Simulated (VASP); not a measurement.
# Ba2Br (R-3m) in VASP: further runs, part 2 of 2

VASP 6.6.1.

### 4 Relaxation of cell and atoms, PBE

The input, INCAR:

```
PREC     = Accurate       # precision mode
ENCUT    = 600            # plane-wave cutoff, eV
EDIFF    = 1E-6           # SCF threshold, eV
ISMEAR   = 0              # smearing method
SIGMA    = 0.1            # smearing width, eV
LREAL    = F              # projectors in reciprocal space
LASPH    = T              # aspherical terms in the spheres
NELM     = 80             # most SCF steps
ALGO     = Normal         # electronic algorithm
ISIF     = 3              # what is computed and relaxed
LWAVE    = F              # write WAVECAR
LCHARG   = F              # write CHGCAR
GGA      = PE             # functional
IBRION   = 2              # ionic algorithm
NSW      = 90             # ionic steps
EDIFFG   = -0.04          # ionic threshold
```

The input, KPOINTS:

```
Automatic mesh
0
Gamma
  6 6 6
```

The input, POSCAR:

```
Ba2Br
1.0
    2.1813364233      1.2593951712      6.5881940123
   -2.1813364233      1.2593951712      6.5881940123
    0.0000000000     -2.5187903423      6.5881940123
Ba Br
2 1
Direct
    0.7500000000      0.7500000000      0.7500000000
    0.2500000000      0.2500000000      0.2500000000
    0.0000000000      0.0000000000      0.0000000000
```

Potentials or basis: VASP PAW PBE potentials, release 64 (Ba_sv, Br).

Started as:

```sh
> cat potpaw_PBE.64/Ba_sv/POTCAR potpaw_PBE.64/Br/POTCAR > POTCAR
> mpirun -np 1 vasp_std > vasp.out
```

OUTCAR:

```text
PREC = Accurate
   ENCUT = 600
   EDIFF = 1E-6
   ISMEAR = 0
   LREAL = F
   LASPH = T
   NELM = 80
   ISIF = 3
   GGA = PE
   IBRION = 2
   NSW = 90
   EDIFFG = -0.04

 ion  position               nearest neighbor table
   1  0.750  0.750  0.750-   3 3.01   3 3.01   3 3.01   2 4.15   2 4.15   2 4.15   2 4.15   2 4.15
                             2 4.15
   2  0.250  0.250  0.250-   3 3.01   3 3.01   3 3.01   1 4.15   1 4.15   1 4.15   1 4.15   1 4.15
                             1 4.15
   3  0.000  0.000  0.000-   1 3.01   2 3.01   1 3.01   1 3.01   2 3.01   2 3.01

  LATTYP: Found a trigonal (rhomboedric) cell.
 ALAT       =     7.0532691096
 COS(alpha) =     0.8087090652

  Lattice vectors:

 A1 = (   2.1813364233,   1.2593951712,   6.5881940123)
 A2 = (  -2.1813364233,   1.2593951712,   6.5881940123)
 A3 = (   0.0000000000,  -2.5187903423,   6.5881940123)

Analysis of symmetry for initial positions (statically):
=====================================================================
 Subroutine PRICEL returns:
 Original cell was already a primitive cell.

 Routine SETGRP: Setting up the symmetry group for a
 trigonal (rhombohedral) supercell.

 Subroutine GETGRP returns: Found 12 space group operations
 (whereof 12 operations were pure point group operations)
 out of a pool of 12 trial point group operations.

The static configuration has the point symmetry D_3d.

Analysis of symmetry for dynamics (positions and initial velocities):
=====================================================================
 Subroutine PRICEL returns:
 Original cell was already a primitive cell.

 Routine SETGRP: Setting up the symmetry group for a
 trigonal (rhombohedral) supercell.

 Subroutine GETGRP returns: Found 12 space group operations
 (whereof 12 operations were pure point group operations)
 out of a pool of 12 trial point group operations.

The dynamic configuration has the point symmetry D_3d.

 Subroutine INISYM returns: Found 12 space group operations
 (whereof 12 operations are pure point group operations),
 and found     1 'primitive' translations

----------------------------------------------------------------------------------------

                                     Primitive cell

  volume of cell :     108.5931

  direct lattice vectors                    reciprocal lattice vectors
     2.181336423  1.259395171  6.588194012     0.229217279  0.132338658  0.050595555
    -2.181336423  1.259395171  6.588194012    -0.229217279  0.132338658  0.050595555
     0.000000000 -2.518790342  6.588194012     0.000000000 -0.264677316  0.050595555

  length of vectors
     7.053269110  7.053269110  7.053269110     0.269469834  0.269469834  0.269469834

  position of ions in fractional coordinates (direct lattice)
     0.750000000  0.750000000  0.750000000
     0.250000000  0.250000000  0.250000000
     0.000000000  0.000000000  0.000000000

  ion indices of the primitive-cell ions
   primitive index   ion index
                 1           1
                 2           2
                 3           3

[... 65 lines left out ...]
   ISPIN  =      1    spin polarized calculation?
   LNONCOLLINEAR =      F non collinear calculations
   LSORBIT =      F    spin-orbit coupling
   LASPH  =      T    aspherical Exc in radial PAW
   ENCUT  =  600.0 eV  44.10 Ry    6.64 a.u.  14.09 14.09 14.09*2*pi/ulx,y,z
   NELM   =     80;   NELMIN=  2; NELMDL= -5     # of ELM steps
   EDIFF  = 0.1E-05   stopping-criterion for ELM
   LREAL  =      F    real-space projection
   EDIFFG = -.4E-01   stopping-criterion for IOM
   NSW    =     90    number of steps for IOM
   IBRION =      2    ionic relax: 0-MD 1-quasi-New 2-CG
   NFREE  =      1    steps in history (QN), initial steepest desc. (CG)
   ISIF   =      3    stress and relaxation
   ISYM   =      2    0-nonsym 1-usesym 2-fastsym
   POTIM  = 0.5000    time-step for ionic-motion
   TEBEG  =    0.0;   TEEND  =   0.0 temperature during run
   PSTRESS=    0.0 pullay stress
   NELECT =      27.0000    total number of electrons
   NUPDOWN=      -1.0000    fix difference up-down
   EMIN   =  10.00;   EMAX   =-10.00  energy-range for DOS
   EFERMI =   0.00;   METHOD = LEGACY
   ISMEAR =     0;   SIGMA  =   0.10  broadening in eV -4-tet -1-fermi 0-gaus
   EFERMI_NEDOS =   21; number of points for ismear=-14 and -15
   IALGO  =     38    algorithm
   IMIX   =      4    mixing-type and parameters
     AMIX     =   0.40;   BMIX     =  1.00
     AMIX_MAG =   1.60;   BMIX_MAG =  1.00
  volume/ion in A,a.u.               =      36.20       244.27
  Fermi-wavevector in a.u.,A,eV,Ry     =   1.029426  1.945334 14.418349  1.059719
  Thomas-Fermi vector in A             =   2.163473
   LORBIT       =      0    0 simple, 1 ext, 2 COOP (PROOUT), +10 PAW based schemes
   GGA     = PE    functional components
   LHFCALC =     F    Hartree Fock is set to
   AEXX    =    0.0000 exact exchange contribution
   IVDW    =     0    specifies the selected vdW correction
   LEPSILON=     F    determine dielectric tensor
   LRPA    =     F    only Hartree local field effects (RPA)
 conjugate gradient relaxation of ions
 non-spin polarized calculation
 Gauss-broadening in eV      SIGMA  =   0.10
  energy-cutoff  :      600.00
  volume of cell :      108.59
 maximum number of plane-waves:      3643
   NGX = 29   NGY = 29   NGZ = 29

--------------------------------------- Ionic step        1  -------------------------------------------

 number of electron      27.0000000 magnetization

 Free energy of the ion-electron system (eV)
  ---------------------------------------------------
  ext. energy  EPLUGINS =         0.00000000
  ---------------------------------------------------
  free energy    TOTEN  =        -7.27512970 eV

  energy without entropy =       -7.24122151  energy(sigma->0) =       -7.25817560

------------------------ aborting loop because EDIFF is reached ----------------------------------------

  FORCE on cell =-STRESS in cart. coord.  units (eV):
  Direction    XX          YY          ZZ          XY          YZ          ZX
  --------------------------------------------------------------------------------------
  -------------------------------------------------------------------------------------
  Total        6.5626916      6.5626916      7.8265566      0.0000000      0.0000000      0.0000000
  in kB       96.8256174     96.8256174    115.4726173      0.0000000      0.0000000      0.0000000
  external PRESSURE =     103.0412840 kB  Pullay stress =       0.0000000 kB
[... 92 lines left out ...]
  FREE ENERGIE OF THE ION-ELECTRON SYSTEM (eV)
  ---------------------------------------------------
  free  energy   TOTEN  =        -8.3359639368 eV

  energy  without entropy=       -8.3136899173  energy(sigma->0) =       -8.32482693

[... ionic steps 4 to 10 ...]

--------------------------------------- Ionic step       11  -------------------------------------------

 number of electron      26.9999998 magnetization

------------------------ aborting loop because EDIFF is reached ----------------------------------------
[... 69 lines left out ...]
--------------------------------------- Ionic step       13  -------------------------------------------

 number of electron      26.9999999 magnetization

 Free energy of the ion-electron system (eV)
  ---------------------------------------------------
  ext. energy  EPLUGINS =         0.00000000
  ---------------------------------------------------
  free energy    TOTEN  =        -8.47100604 eV

  energy without entropy =       -8.44905113  energy(sigma->0) =       -8.46002858

 E-fermi :   2.6415     XC(G=0):  -7.7361

 val. band max:        2.6191015521   @ k =   0.5000   0.0000  -0.0000
 cond. band min:       2.6482125555   @ k =  -0.3333   0.5000   0.1667
 fundamental gap:      0.0291110034
 Fermi energy:         2.6415206972

 k-point     1 :       0.0000    0.0000    0.0000
  band No.  band energies     occupation
      1     -26.5524      2.00000
      2     -26.5351      2.00000
      3     -14.4326      2.00000
      4     -11.7025      2.00000
      5     -11.6653      2.00000
      6     -11.5579      2.00000
[... 457 lines left out ...]
      4     -11.8859      2.00000
      5     -11.7928      2.00000
      6     -11.7285      2.00000
[... 9 lines left out ...]
     16       3.8865      0.00000
     17       4.0653      0.00000

 [... further k-points ...]

------------------------ aborting loop because EDIFF is reached ----------------------------------------

  FORCE on cell =-STRESS in cart. coord.  units (eV):
  Direction    XX          YY          ZZ          XY          YZ          ZX
  --------------------------------------------------------------------------------------
  -------------------------------------------------------------------------------------
  Total        0.0720223      0.0720223     -0.0351548      0.0000000     -0.0000000      0.0000000
  in kB        0.7862499      0.7862499     -0.3837764      0.0000000     -0.0000000      0.0000000
  external PRESSURE =       0.3962411 kB  Pullay stress =       0.0000000 kB
[... 18 lines left out ...]
  FREE ENERGIE OF THE ION-ELECTRON SYSTEM (eV)
  ---------------------------------------------------
  free  energy   TOTEN  =        -8.4710060362 eV

  energy  without entropy=       -8.4490511323  energy(sigma->0) =       -8.46002858

 reached required accuracy - stopping structural energy minimisation
```

Run time: 11 min. Hardware: 1 thread of Intel Xeon 6975P-C (Granite Rapids), shared host; peak memory 0.51 GiB.

What came out:

```yaml
Free_energy: -8.4710 eV
Relaxed_volume: 48.92 Å³/atom
Relaxed_cell: a = 8.884 Å, b = 8.884 Å, c = 8.884 Å, α = 29.11°, β = 29.11°, γ = 29.11°
Space_group_after_relaxing_to_0.1_Å: R-3m (No. 166)
Energy_gained_by_relaxing: 398.6 meV/atom
Ionic_steps: 13
Pressure_after_relaxing: 0.0 GPa
Band_gap_on_the_k_mesh: zero (an odd number of electrons rules out a gap without spin polarisation)
```

Step by step:
```
step  energy change (eV)  largest force (eV/Å)  pressure (GPa)  volume (Å³)
   1              0.0000                1.1600           10.30       108.59
   2             -1.0603                0.1056            0.05       149.43
   3             -1.0608                0.0916           -0.14       151.29
   4             -1.0845                0.1164           -0.14       151.10
   5             -1.1383                0.1686           -0.15       150.17
   6             -1.1621                0.2329            0.13       146.86
   7             -1.1682                0.2167            0.00       148.28
   8             -1.1686                0.2199            0.02       148.04
   9             -1.1794                0.1763           -0.03       148.25
  10             -1.1939                0.0463           -0.13       148.75
  11             -1.1941                0.0175           -0.15       148.84
  12             -1.1945                0.0172            0.22       144.96
  13             -1.1959                0.0000            0.04       146.76
```

Final structure:
```cif
data_structure
_symmetry_space_group_name_H-M 'P 1'
_symmetry_Int_Tables_number 1
_cell_length_a 8.8839
_cell_length_b 8.8839
_cell_length_c 8.8839
_cell_angle_alpha 29.106
_cell_angle_beta 29.106
_cell_angle_gamma 29.106
_cell_volume 146.76
loop_
_atom_site_label
_atom_site_type_symbol
_atom_site_fract_x
_atom_site_fract_y
_atom_site_fract_z
_atom_site_occupancy
Ba1 Ba 0.75967 0.75967 0.75967 1
Ba2 Ba 0.24033 0.24033 0.24033 1
Br1 Br 0.00000 0.00000 0.00000 1
```

Levels at points of the mesh, in eV from the Fermi level:
```
           k point  band 12  band 13  band 14  band 15  band 16  band 17
(0.00, 0.00, 0.00)    -4.74    -2.14    -0.31     0.70     1.51     1.51
(0.50, 0.00, 0.00)    -4.94    -0.64    -0.02     0.18     0.87     1.63
(0.50, 0.50, 0.00)    -4.95    -0.55    -0.16    -0.08     1.40     1.86
(0.50, 0.50, 0.50)    -4.74    -1.39    -1.13     0.83     1.19     1.41
```

Caveat: the volume moved by over 15 % at a fixed basis, so the end points are rough; spin-orbit coupling is left out, which moves the levels of the heavy elements.

### 5 Overview

```tsv
task	cell	cutoff (eV)	gap on the mesh (eV)	pressure (GPa)	largest force (eV/Å)
single point	a = 7.053 Å, angles 36.0°, 3 atoms, atomic positions A	520	none	10.3	1.16
single point	a = 8.753 Å, angles 29.7°, 3 atoms, atomic positions B	520	none	0.2	0.04
relaxation of cell and atoms	relaxed from a = 7.053 Å, angles 36.0°, 3 atoms, atomic positions A	600	none	0.0	-
```

Alike in all rows: level PBE; potentials or basis VASP PAW PBE potentials, release 64 (Ba_sv, Br); no spin polarisation; k mesh 6 × 6 × 6; smearing gaussian 0.1 eV.

Caveats: spin-orbit coupling is left out, which moves the levels of the heavy elements; the cell stands under pressure (at least some runs); forces of over 1 eV/Å act on the atoms, so gaps and moduli don't describe the material at rest (at least some runs); the volume moved by over 15 % at a fixed basis, so the end points are rough (at least some runs).

Total energies depend on the potentials used, so only differences within one code and one set of settings carry meaning.

The gap in the log of VASP goes by the Fermi energy; the results here count the filled bands.